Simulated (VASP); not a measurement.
# MoS2 in VASP: single point with PBEsol

Aim: the single point of MoS2 with PBEsol.

Everything below comes from runs of VASP 6.6.1. Logs are shortened: lines on timing, memory, paths and dates and some standing lists are left out, and cuts for length are marked.

**1. The cell of the first run**

The cell holds a slab with vacuum, 3 atoms: a = 3.141 Å, b = 3.141 Å, c = 25.426 Å, α = 90.00°, β = 90.00°, γ = 120.00°.

**2. Single point, PBEsol**

Contents of INCAR:

```
SYSTEM = MoS2
ALGO     = Normal         ! electronic algorithm
DIPOL    = 0.5 0.5 0.609
EDIFF    = 1E-6           ! SCF threshold, eV
ENCUT    = 400            ! plane-wave cutoff, eV
GGA      = PS             ! functional
GGA_COMPAT= .FALSE.      
IDIPOL   = 3            
ISIF     = 2              ! what is computed and relaxed
ISMEAR   = 0              ! smearing method
LASPH    = .TRUE.         ! aspherical terms in the spheres
LCHARG   = .FALSE.        ! write CHGCAR
LDIPOL   = .TRUE.       
LREAL    = .FALSE.        ! projectors in reciprocal space
LWAVE    = .FALSE.        ! write WAVECAR
NBANDS   = 20             ! bands
NELM     = 120            ! most SCF steps
NELMDL   = -8           
PREC     = Accurate       ! precision mode
SIGMA    = 0.04           ! smearing width, eV
```

Contents of KPOINTS:

```
k-points
0
G
  12 12 1
  0 0 0
```

Contents of POSCAR:

```
MoS2
1.0
    3.1406558096      0.0000000000      0.0000000000
   -1.5703279048      2.7198877157      0.0000000000
    0.0000000000      0.0000000000     25.4260974897
S Mo
2 1
Direct
    0.6666666667      0.3333333333      0.5445071046
    0.6666666667      0.3333333333      0.6713128752
    0.3333333333      0.6666666667      0.6108468344
```

Potentials or basis: VASP PAW PBE potentials, release 64 (S, Mo_sv).

Command:

```console
> cat potpaw_PBE.64/S/POTCAR potpaw_PBE.64/Mo_sv/POTCAR > POTCAR
> mpirun -np 1 vasp_std > vasp.out
```

OUTCAR:

```text
SYSTEM = MoS2
   EDIFF = 1E-6
   ENCUT = 400
   GGA = PS
   ISIF = 2
   ISMEAR = 0
   LASPH = .TRUE.
   LREAL = .FALSE.
   NELM = 120
   NELMDL = -8
   PREC = Accurate

 ion  position               nearest neighbor table
   1  0.667  0.333  0.545-   3 2.48   3 2.48   3 2.48
   2  0.667  0.333  0.671-   3 2.38   3 2.38   3 2.38
   3  0.333  0.667  0.611-   2 2.38   2 2.38   2 2.38   1 2.48   1 2.48   1 2.48

  LATTYP: Found a hexagonal cell.
 ALAT       =     3.1406558096
 C/A-ratio  =     8.0957924176

  Lattice vectors:

 A1 = (   3.1406558096,   0.0000000000,   0.0000000000)
 A2 = (  -1.5703279048,   2.7198877157,   0.0000000000)
 A3 = (   0.0000000000,   0.0000000000,  25.4260974897)

Analysis of symmetry for initial positions (statically):
=====================================================================
 Subroutine PRICEL returns:
 Original cell was already a primitive cell.

 Routine SETGRP: Setting up the symmetry group for a
 hexagonal supercell.

 Subroutine GETGRP returns: Found  6 space group operations
 (whereof  6 operations were pure point group operations)
 out of a pool of 24 trial point group operations.

The static configuration has the point symmetry C_3v.

Analysis of symmetry for dynamics (positions and initial velocities):
=====================================================================
 Subroutine PRICEL returns:
 Original cell was already a primitive cell.

 Routine SETGRP: Setting up the symmetry group for a
 hexagonal supercell.

 Subroutine GETGRP returns: Found  6 space group operations
 (whereof  6 operations were pure point group operations)
 out of a pool of 24 trial point group operations.

The dynamic configuration has the point symmetry C_3v.

 Subroutine INISYM returns: Found  6 space group operations
 (whereof  6 operations are pure point group operations),
 and found     1 'primitive' translations

----------------------------------------------------------------------------------------

                                     Primitive cell

  volume of cell :     217.1956

  direct lattice vectors                    reciprocal lattice vectors
     3.140655810  0.000000000  0.000000000     0.318404837  0.183831118  0.000000000
    -1.570327905  2.719887716  0.000000000     0.000000000  0.367662236  0.000000000
     0.000000000  0.000000000 25.426097490     0.000000000  0.000000000  0.039329669

  length of vectors
     3.140655810  3.140655810 25.426097490     0.367662236  0.367662236  0.039329669

  position of ions in fractional coordinates (direct lattice)
     0.666666667  0.333333333  0.544507105
     0.666666667  0.333333333  0.671312875
     0.333333333  0.666666667  0.610846834

  ion indices of the primitive-cell ions
   primitive index   ion index
                 1           1
                 2           2
                 3           3

----------------------------------------------------------------------------------------

 KPOINTS: k-points

Automatic generation of k-mesh.
 Grid dimensions read from file:
 generate k-points for:   12   12    1

 Generating k-lattice:

  Cartesian coordinates                     Fractional coordinates (reciprocal lattice)
     0.026533736  0.015319260  0.000000000     0.083333333  0.000000000  0.000000000
     0.000000000  0.030638520  0.000000000     0.000000000  0.083333333  0.000000000
     0.000000000  0.000000000  0.039329669     0.000000000  0.000000000  1.000000000

  Length of vectors
     0.030638520  0.030638520  0.039329669

  Shift w.r.t. Gamma in fractional coordinates (k-lattice)
     0.000000000  0.000000000  0.000000000

 Subroutine IBZKPT returns following result:
 ===========================================

 Found     19 irreducible k-points:

 Following reciprocal coordinates:
            Coordinates               Weight
  0.000000  0.000000  0.000000      1.000000
  0.083333  0.000000  0.000000      6.000000
  0.166667  0.000000  0.000000      6.000000
  0.250000  0.000000  0.000000      6.000000
  0.333333  0.000000  0.000000      6.000000
  0.416667  0.000000  0.000000      6.000000
[... 11 lines left out ...]
  0.333333  0.250000  0.000000     12.000000
  0.333333  0.333333  0.000000      2.000000
   k-points           NKPTS =     19   k-points in BZ     NKDIM =     19   number of bands    NBANDS=     20
   number of dos      NEDOS =    301   number of ions     NIONS =      3
   total plane-waves  NPLWV =  67200
   dimension x,y,z NGX =    20 NGY =   20 NGZ =  168
   dimension x,y,z NGXF=    40 NGYF=   40 NGZF=  336
   ions per type =               2   1
   NGX,Y,Z   is equivalent  to a cutoff of  10.59, 10.59, 10.98 a.u.
   NGXF,Y,Z  is equivalent  to a cutoff of  21.17, 21.17, 21.97 a.u.
 SYSTEM =  MoS2
   PREC   = accura    normal or accurate (medium, high low for compatibility)
   ISTART =      0    job   : 0-new  1-cont  2-samecut
   ICHARG =      2    charge: 1-file 2-atom 10-const
   ISPIN  =      1    spin polarized calculation?
   LNONCOLLINEAR =      F non collinear calculations
   LSORBIT =      F    spin-orbit coupling
   LASPH  =      T    aspherical Exc in radial PAW
   ENCUT  =  400.0 eV  29.40 Ry    5.42 a.u.   5.12  5.12 41.46*2*pi/ulx,y,z
   NELM   =    120;   NELMIN=  2; NELMDL= -8     # of ELM steps
   EDIFF  = 0.1E-05   stopping-criterion for ELM
   LREAL  =      F    real-space projection
   EDIFFG = 0.1E-04   stopping-criterion for IOM
   NSW    =      0    number of steps for IOM
   IBRION =     -1    ionic relax: 0-MD 1-quasi-New 2-CG
   NFREE  =      0    steps in history (QN), initial steepest desc. (CG)
   ISIF   =      2    stress and relaxation
   ISYM   =      2    0-nonsym 1-usesym 2-fastsym
   POTIM  = 0.5000    time-step for ionic-motion
   TEBEG  =    0.0;   TEEND  =   0.0 temperature during run
   PSTRESS=    0.0 pullay stress
   NELECT =      26.0000    total number of electrons
   NUPDOWN=      -1.0000    fix difference up-down
   EMIN   =  10.00;   EMAX   =-10.00  energy-range for DOS
   EFERMI =   0.00;   METHOD = LEGACY
   ISMEAR =     0;   SIGMA  =   0.04  broadening in eV -4-tet -1-fermi 0-gaus
   EFERMI_NEDOS =   21; number of points for ismear=-14 and -15
   IALGO  =     38    algorithm
   IMIX   =      4    mixing-type and parameters
     AMIX     =   0.40;   BMIX     =  1.00
     AMIX_MAG =   1.60;   BMIX_MAG =  1.00
  volume/ion in A,a.u.               =      72.40       488.57
  Fermi-wavevector in a.u.,A,eV,Ry     =   0.806830  1.524688  8.857057  0.650975
  Thomas-Fermi vector in A             =   1.915336
   LORBIT       =      0    0 simple, 1 ext, 2 COOP (PROOUT), +10 PAW based schemes
   GGA     = PS    functional components
   LHFCALC =     F    Hartree Fock is set to
   AEXX    =    0.0000 exact exchange contribution
   IVDW    =     0    specifies the selected vdW correction
   LEPSILON=     F    determine dielectric tensor
   LRPA    =     F    only Hartree local field effects (RPA)
 non-spin polarized calculation
 Gauss-broadening in eV      SIGMA  =   0.04
  energy-cutoff  :      400.00
  volume of cell :      217.20
 maximum number of plane-waves:      3969
   NGX = 11   NGY = 11   NGZ = 83

 dipolmoment           0.000000      0.000000     -0.005902 electrons x Angstroem

 number of electron      26.0000006 magnetization

 dipolmoment           0.000000      0.000000      0.003970 electrons x Angstroem

 Free energy of the ion-electron system (eV)
  ---------------------------------------------------
  ext. energy  EPLUGINS =         0.00000000
  ---------------------------------------------------
  free energy    TOTEN  =       -23.29307460 eV

  energy without entropy =      -23.29307460  energy(sigma->0) =      -23.29307460

 E-fermi :  -2.4597     XC(G=0):  -3.0942

 val. band max:       -2.7622871974   @ k =   0.3333   0.3333   0.0000
 cond. band min:      -1.0678104630   @ k =   0.1667   0.1667   0.0000
 fundamental gap:      1.6944767345
 Fermi energy:        -2.4596859181

 k-point     1 :       0.0000    0.0000    0.0000
  band No.  band energies     occupation
      1     -63.5038      2.00000
      2     -37.7020      2.00000
      3     -37.4304      2.00000
      4     -37.4304      2.00000
      5     -16.8473      2.00000
      6     -15.6518      2.00000
[... 12 lines left out ...]
     19       2.8501      0.00000
     20       3.2483      0.00000

 k-point     2 :       0.0833    0.0000    0.0000
  band No.  band energies     occupation
      1     -63.5009      2.00000
      2     -37.6963      2.00000
      3     -37.4592      2.00000
      4     -37.4370      2.00000
      5     -16.7400      2.00000
      6     -15.6007      2.00000
[... 12 lines left out ...]
     19       2.9940      0.00000
     20       3.4119      0.00000

 k-point     3 :       0.1667    0.0000    0.0000
  band No.  band energies     occupation
      1     -63.4927      2.00000
      2     -37.6812      2.00000
      3     -37.5376      2.00000
      4     -37.4549      2.00000
      5     -16.4345      2.00000
      6     -15.4543      2.00000
[... 12 lines left out ...]
     19       3.4040      0.00000
     20       3.8402      0.00000

 k-point     4 :       0.2500    0.0000    0.0000
  band No.  band energies     occupation
      1     -63.4816      2.00000
      2     -37.6615      2.00000
      3     -37.6422      2.00000
      4     -37.4794      2.00000
      5     -15.9811      2.00000
      6     -15.2347      2.00000
[... 314 lines left out ...]
 k-point    18 :       0.3333    0.2500    0.0000
  band No.  band energies     occupation
      1     -63.4553      2.00000
      2     -37.7774      2.00000
      3     -37.6506      2.00000
      4     -37.6103      2.00000
      5     -14.7635      2.00000
      6     -14.4480      2.00000
[... 12 lines left out ...]
     19       5.4157      0.00000
     20       6.5476      0.00000

 k-point    19 :       0.3333    0.3333    0.0000
  band No.  band energies     occupation
      1     -63.4538      2.00000
      2     -37.7442      2.00000
      3     -37.7016      2.00000
      4     -37.6076      2.00000
      5     -14.6998      2.00000
      6     -14.3745      2.00000
[... 12 lines left out ...]
     19       4.6635      0.00000
     20       6.8573      0.00000

------------------------ aborting loop because EDIFF is reached ----------------------------------------

 vacuum level on the upper side and lower side of the slab       (xc-potential included)         0.032        -0.050

  FORCE on cell =-STRESS in cart. coord.  units (eV):
  Direction    XX          YY          ZZ          XY          YZ          ZX
  --------------------------------------------------------------------------------------
  -------------------------------------------------------------------------------------
  Total       -0.9619897     -0.9619897     -3.0665807      0.0000000      0.0000000      0.0000000
  in kB       -7.0962677     -7.0962677    -22.6211121      0.0000000      0.0000000      0.0000000
  external PRESSURE =     -12.2712158 kB  Pullay stress =       0.0000000 kB

 VOLUME and BASIS-vectors are now :
 -----------------------------------------------------------------------------
  energy-cutoff  :      400.00
  volume of cell :      217.20
      direct lattice vectors                 reciprocal lattice vectors
     3.140655810  0.000000000  0.000000000     0.318404837  0.183831118  0.000000000
    -1.570327905  2.719887716  0.000000000     0.000000000  0.367662236  0.000000000
     0.000000000  0.000000000 25.426097490     0.000000000  0.000000000  0.039329669

 POSITION                                       TOTAL-FORCE (eV/Angst)
 -----------------------------------------------------------------------------------
      1.57033      0.90663     13.84469         0.000000     -0.000000      1.895737
      1.57033      0.90663     17.06887         0.000000      0.000000      0.158556
     -0.00000      1.81326     15.53145        -0.000000      0.000000     -2.054292
 -----------------------------------------------------------------------------------
    total drift:                                0.000001     -0.000000     -0.000239

  FREE ENERGIE OF THE ION-ELECTRON SYSTEM (eV)
  ---------------------------------------------------
  free  energy   TOTEN  =       -23.2930746047 eV

  energy  without entropy=      -23.2930746047  energy(sigma->0) =      -23.29307460

 vacuum level on the upper side and lower side of the slab         3.151         3.067
```

It took 1.9 min on 1 thread of Intel Xeon 8259CL, shared host; peak memory 0.26 GiB.

Results:

| Property | Result |
| --- | --- |
| Free energy | -23.2931 eV |
| Largest force | 2.054 eV/Å |
| Band gap on the k mesh | 1.69 eV (least direct gap 1.90 eV) |

Forces on the atoms (eV/Å):
```
S    0.000  0.000  1.896
S    0.000  0.000  0.159
Mo   0.000  0.000 -2.054
```

Caveat: the PAW data sets were made with another functional, which shifts forces and pressure a little.
